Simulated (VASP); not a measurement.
# Se (P3_121) in VASP: a series of runs, part 2 of 2

VASP 6.6.1. The steps go on from the part before.

## Step 5: Single point, PBE

The input, INCAR:

```
SYSTEM = Se
ALGO = Normal
EDIFF = 1E-6
ENCUT = 500
GGA = PE
GGA_COMPAT = .FALSE.
ISIF = 2
ISMEAR = -1
LASPH = .TRUE.
LCHARG = .FALSE.
LREAL = .FALSE.
LWAVE = .FALSE.
NBANDS = 16
NELM = 120
PREC = Accurate
SIGMA = 0.2
```

The input, KPOINTS:

```
k-points
0
G
  8 8 6
  0 0 0
```

The input, POSCAR:

```
Se
1.0
    4.5203796332      0.0000000000      0.0000000000
   -2.2601898166      3.9147635971      0.0000000000
    0.0000000000      0.0000000000      5.0453124951
Se
3
Direct
    0.2189274285      0.0000000000      0.3333333333
    1.0000000000      0.2189274285      0.6666666667
    0.7810725715      0.7810725715      0.0000000000
```

Potentials or basis: VASP PAW PBE potentials, release 64 (Se).

Launch:

```bash
cat potpaw_PBE.64/Se/POTCAR > POTCAR
mpirun -np 1 vasp_std > vasp.out
```

OUTCAR:

```text
SYSTEM = Se
   EDIFF = 1E-6
   ENCUT = 500
   GGA = PE
   ISIF = 2
   ISMEAR = -1
   LASPH = .TRUE.
   LREAL = .FALSE.
   NELM = 120
   PREC = Accurate

 ion  position               nearest neighbor table
   1  0.219  0.000  0.333-   3 2.40   2 2.40
   2  0.000  0.219  0.667-   3 2.40   1 2.40
   3  0.781  0.781  0.000-   2 2.40   1 2.40

  LATTYP: Found a hexagonal cell.
 ALAT       =     4.5203796332
 C/A-ratio  =     1.1161258355

  Lattice vectors:

 A1 = (   4.5203796332,   0.0000000000,   0.0000000000)
 A2 = (  -2.2601898166,   3.9147635971,   0.0000000000)
 A3 = (   0.0000000000,   0.0000000000,   5.0453124951)

Analysis of symmetry for initial positions (statically):
=====================================================================
 Subroutine PRICEL returns:
 Original cell was already a primitive cell.

 Routine SETGRP: Setting up the symmetry group for a
 hexagonal supercell.

 Subroutine GETGRP returns: Found  6 space group operations
 (whereof  2 operations were pure point group operations)
 out of a pool of 24 trial point group operations.

The static configuration has the point symmetry C_2 .
 The point group associated with its full space group is D_3 .

Analysis of symmetry for dynamics (positions and initial velocities):
=====================================================================
 Subroutine PRICEL returns:
 Original cell was already a primitive cell.

 Routine SETGRP: Setting up the symmetry group for a
 hexagonal supercell.

 Subroutine GETGRP returns: Found  6 space group operations
 (whereof  2 operations were pure point group operations)
 out of a pool of 24 trial point group operations.

The dynamic configuration has the point symmetry C_2 .
 The point group associated with its full space group is D_3 .

 Subroutine INISYM returns: Found  6 space group operations
 (whereof  2 operations are pure point group operations),
 and found     1 'primitive' translations

----------------------------------------------------------------------------------------

                                     Primitive cell

  volume of cell :      89.2829

  direct lattice vectors                    reciprocal lattice vectors
     4.520379633  0.000000000  0.000000000     0.221220358  0.127721633  0.000000000
    -2.260189817  3.914763597  0.000000000     0.000000000  0.255443266  0.000000000
     0.000000000  0.000000000  5.045312495     0.000000000  0.000000000  0.198203778

  length of vectors
     4.520379633  4.520379633  5.045312495     0.255443266  0.255443266  0.198203778

  position of ions in fractional coordinates (direct lattice)
     0.218927429  0.000000000  0.333333333
     0.000000000  0.218927429  0.666666667
     0.781072571  0.781072571  0.000000000

  ion indices of the primitive-cell ions
   primitive index   ion index
                 1           1
                 2           2
                 3           3

----------------------------------------------------------------------------------------

 KPOINTS: k-points

Automatic generation of k-mesh.
 Grid dimensions read from file:
 generate k-points for:    8    8    6

 Generating k-lattice:

  Cartesian coordinates                     Fractional coordinates (reciprocal lattice)
     0.027652545  0.015965204  0.000000000     0.125000000  0.000000000  0.000000000
     0.000000000  0.031930408  0.000000000     0.000000000  0.125000000  0.000000000
     0.000000000  0.000000000  0.033033963     0.000000000  0.000000000  0.166666667

  Length of vectors
     0.031930408  0.031930408  0.033033963

  Shift w.r.t. Gamma in fractional coordinates (k-lattice)
     0.000000000  0.000000000  0.000000000

 Subroutine IBZKPT returns following result:
 ===========================================

 Found     50 irreducible k-points:

 Following reciprocal coordinates:
            Coordinates               Weight
  0.000000  0.000000  0.000000      1.000000
  0.125000  0.000000  0.000000      6.000000
  0.250000  0.000000  0.000000      6.000000
  0.375000  0.000000  0.000000      6.000000
  0.500000  0.000000  0.000000      3.000000
  0.125000  0.125000  0.000000      6.000000
[... 16 lines left out ...]
 -0.125000  0.500000  0.166667     12.000000
  0.250000  0.250000  0.166667     12.000000
 [... further k-points ...]
   k-points           NKPTS =     50   k-points in BZ     NKDIM =     50   number of bands    NBANDS=     16
   number of dos      NEDOS =    301   number of ions     NIONS =      3
   total plane-waves  NPLWV =  51840
   dimension x,y,z NGX =    36 NGY =   36 NGZ =   40
   dimension x,y,z NGXF=    72 NGYF=   72 NGZF=   80
   ions per type =               3
   NGX,Y,Z   is equivalent  to a cutoff of  13.24, 13.24, 13.18 a.u.
   NGXF,Y,Z  is equivalent  to a cutoff of  26.48, 26.48, 26.36 a.u.
 SYSTEM =  Se
   PREC   = accura    normal or accurate (medium, high low for compatibility)
   ISTART =      0    job   : 0-new  1-cont  2-samecut
   ICHARG =      2    charge: 1-file 2-atom 10-const
   ISPIN  =      1    spin polarized calculation?
   LNONCOLLINEAR =      F non collinear calculations
   LSORBIT =      F    spin-orbit coupling
   LASPH  =      T    aspherical Exc in radial PAW
   ENCUT  =  500.0 eV  36.75 Ry    6.06 a.u.   8.24  8.24  9.20*2*pi/ulx,y,z
   NELM   =    120;   NELMIN=  2; NELMDL= -5     # of ELM steps
   EDIFF  = 0.1E-05   stopping-criterion for ELM
   LREAL  =      F    real-space projection
   EDIFFG = 0.1E-04   stopping-criterion for IOM
   NSW    =      0    number of steps for IOM
   IBRION =     -1    ionic relax: 0-MD 1-quasi-New 2-CG
   NFREE  =      0    steps in history (QN), initial steepest desc. (CG)
   ISIF   =      2    stress and relaxation
   ISYM   =      2    0-nonsym 1-usesym 2-fastsym
   POTIM  = 0.5000    time-step for ionic-motion
   TEBEG  =    0.0;   TEEND  =   0.0 temperature during run
   PSTRESS=    0.0 pullay stress
   NELECT =      18.0000    total number of electrons
   NUPDOWN=      -1.0000    fix difference up-down
   EMIN   =  10.00;   EMAX   =-10.00  energy-range for DOS
   EFERMI =   0.00;   METHOD = LEGACY
   ISMEAR =    -1;   SIGMA  =   0.20  broadening in eV -4-tet -1-fermi 0-gaus
   EFERMI_NEDOS =   21; number of points for ismear=-14 and -15
   IALGO  =     38    algorithm
   IMIX   =      4    mixing-type and parameters
     AMIX     =   0.40;   BMIX     =  1.00
     AMIX_MAG =   1.60;   BMIX_MAG =  1.00
  volume/ion in A,a.u.               =      29.76       200.84
  Fermi-wavevector in a.u.,A,eV,Ry     =   0.959937  1.814018 12.537489  0.921479
  Thomas-Fermi vector in A             =   2.089177
   LORBIT       =      0    0 simple, 1 ext, 2 COOP (PROOUT), +10 PAW based schemes
   GGA     = PE    functional components
   LHFCALC =     F    Hartree Fock is set to
   AEXX    =    0.0000 exact exchange contribution
   IVDW    =     0    specifies the selected vdW correction
   LEPSILON=     F    determine dielectric tensor
   LRPA    =     F    only Hartree local field effects (RPA)
 non-spin polarized calculation
  energy-cutoff  :      500.00
  volume of cell :       89.28
 maximum number of plane-waves:      2288
 NGX is ok and might be reduce to    36

 number of electron      18.0000001 magnetization

 Free energy of the ion-electron system (eV)
  ---------------------------------------------------
  ext. energy  EPLUGINS =         0.00000000
  ---------------------------------------------------
  free energy    TOTEN  =       -10.51554063 eV

  energy without entropy =      -10.48847212  energy(sigma->0) =      -10.50200638

 E-fermi :   2.4310     XC(G=0):  -8.4313

 val. band max:        1.8400294454   @ k =   0.5000   0.0000   0.5000
 cond. band min:       2.9719804198   @ k =   0.3750   0.2500   0.5000
 fundamental gap:      1.1319509744
 Fermi energy:         2.4310126869

 k-point     1 :       0.0000    0.0000    0.0000
  band No.  band energies     occupation
      1     -13.5347      2.00000
      2      -9.7181      2.00000
      3      -9.7181      2.00000
      4      -1.8825      2.00000
      5      -1.8825      2.00000
      6      -1.5820      2.00000
[... 8 lines left out ...]
     15       8.4900      0.00000
     16      10.2787      0.00000
[... 420 lines left out ...]
  band No.  band energies     occupation
      1     -13.0630      2.00000
      2     -10.7022      2.00000
      3      -9.1884      2.00000
      4      -2.9578      2.00000
      5      -2.7505      2.00000
      6      -1.2289      2.00000
[... 8 lines left out ...]
     15      10.3653      0.00000
     16      11.2434      0.00000

 [... further k-points ...]

------------------------ aborting loop because EDIFF is reached ----------------------------------------

  FORCE on cell =-STRESS in cart. coord.  units (eV):
  Direction    XX          YY          ZZ          XY          YZ          ZX
  --------------------------------------------------------------------------------------
  -------------------------------------------------------------------------------------
  Total        0.0399742      0.0399742      0.1262406      0.0000000      0.0000000     -0.0000000
  in kB        0.7173347      0.7173347      2.2653808      0.0000000      0.0000000     -0.0000000
  external PRESSURE =       1.2333501 kB  Pullay stress =       0.0000000 kB

 VOLUME and BASIS-vectors are now :
 -----------------------------------------------------------------------------
  energy-cutoff  :      500.00
  volume of cell :       89.28
      direct lattice vectors                 reciprocal lattice vectors
     4.520379633  0.000000000  0.000000000     0.221220358  0.127721633  0.000000000
    -2.260189817  3.914763597  0.000000000     0.000000000  0.255443266  0.000000000
     0.000000000  0.000000000  5.045312495     0.000000000  0.000000000  0.198203778

 POSITION                                       TOTAL-FORCE (eV/Angst)
 -----------------------------------------------------------------------------------
      0.98964      0.00000      1.68177         0.026507     -0.000000     -0.000000
     -0.49482      0.85705      3.36354        -0.013253      0.022956      0.000000
      1.76537      3.05771      0.00000        -0.013253     -0.022956      0.000000
 -----------------------------------------------------------------------------------
    total drift:                                0.000000      0.000001     -0.000000

  FREE ENERGIE OF THE ION-ELECTRON SYSTEM (eV)
  ---------------------------------------------------
  free  energy   TOTEN  =       -10.5155406312 eV

  energy  without entropy=      -10.4884721227  energy(sigma->0) =      -10.50200638
```

OSZICAR:

```text
N       E                     dE             d eps       ncg     rms          rms(c)
DAV:   1     0.818689028688E+02    0.81869E+02   -0.68573E+03  1600   0.891E+02
DAV:   2    -0.511486363001E+01   -0.86984E+02   -0.82429E+02  2144   0.149E+02
DAV:   3    -0.105598598004E+02   -0.54450E+01   -0.54247E+01  1920   0.432E+01
DAV:   4    -0.106011188021E+02   -0.41259E-01   -0.41251E-01  2152   0.448E+00
DAV:   5    -0.106014353813E+02   -0.31658E-03   -0.31658E-03  1960   0.385E-01    0.646E+00
DAV:   6    -0.105380544573E+02    0.63381E-01   -0.36982E-02  1944   0.119E+00    0.399E+00
DAV:   7    -0.105159290752E+02    0.22125E-01   -0.75436E-02  1888   0.167E+00    0.201E-01
DAV:   8    -0.105153613834E+02    0.56769E-03   -0.88312E-03  1760   0.563E-01    0.959E-02
DAV:   9    -0.105154912052E+02   -0.12982E-03   -0.28268E-04  2312   0.110E-01    0.316E-02
DAV:  10    -0.105155372802E+02   -0.46075E-04   -0.58378E-05  1808   0.503E-02    0.745E-03
DAV:  11    -0.105155407156E+02   -0.34353E-05   -0.86642E-06  2200   0.172E-02    0.384E-03
DAV:  12    -0.105155406312E+02    0.84338E-07   -0.17230E-06  1496   0.837E-03
   1 F= -.10515541E+02 E0= -.10502006E+02  d E =-.270685E-01
```

stdout:

```text
POSCAR found type information on POSCAR Se
 POSCAR found :  1 types and       3 ions
 scaLAPACK will be used
 LDA part: xc-table for (Slater+PW92), standard interpolation
 POSCAR, INCAR and KPOINTS ok, starting setup
 FFT: planning ... GRIDC
 FFT: planning ... GRID_SOFT
 FFT: planning ... GRID
 WAVECAR not read
 entering main loop
```

It took 31 s on 1 thread of Intel Xeon 8481C, shared host; peak memory 0.23 GiB.

Results:

```
Free energy            : -10.5155 eV
Pressure               : 0.1 GPa
Largest force          : 0.027 eV/Å
Band gap on the k mesh : 1.13 eV (least direct gap 1.23 eV)
```

Forces in eV/Å, atoms in the order of the input:
```
Se   0.027  0.000  0.000
Se  -0.013  0.023  0.000
Se  -0.013 -0.023  0.000
```

Stress tensor (GPa, compression positive):
```
0.07 0.00 0.00
0.00 0.07 0.00
0.00 0.00 0.23
```

## Step 6: Overview

```csv
smearing,gap on the mesh (eV),pressure (GPa),largest force (eV/Å)
gaussian 1 eV,1.15,0.6,0.10
methfessel-paxton 0.01 eV,1.13,0.1,0.02
fermi-dirac 0.01 eV,1.13,0.1,0.02
fermi-dirac 0.2 eV,1.13,0.1,0.03
```

Alike in all rows: task single point; level PBE; potentials or basis VASP PAW PBE potentials, release 64 (Se); no spin polarisation; cell as given; k mesh 8 × 8 × 6; cutoff (eV) 500.

Caveats: so wide a smearing shifts energies and pressures (at least some runs).

Total energies depend on the potentials used, so only differences within one code and one set of settings carry meaning.
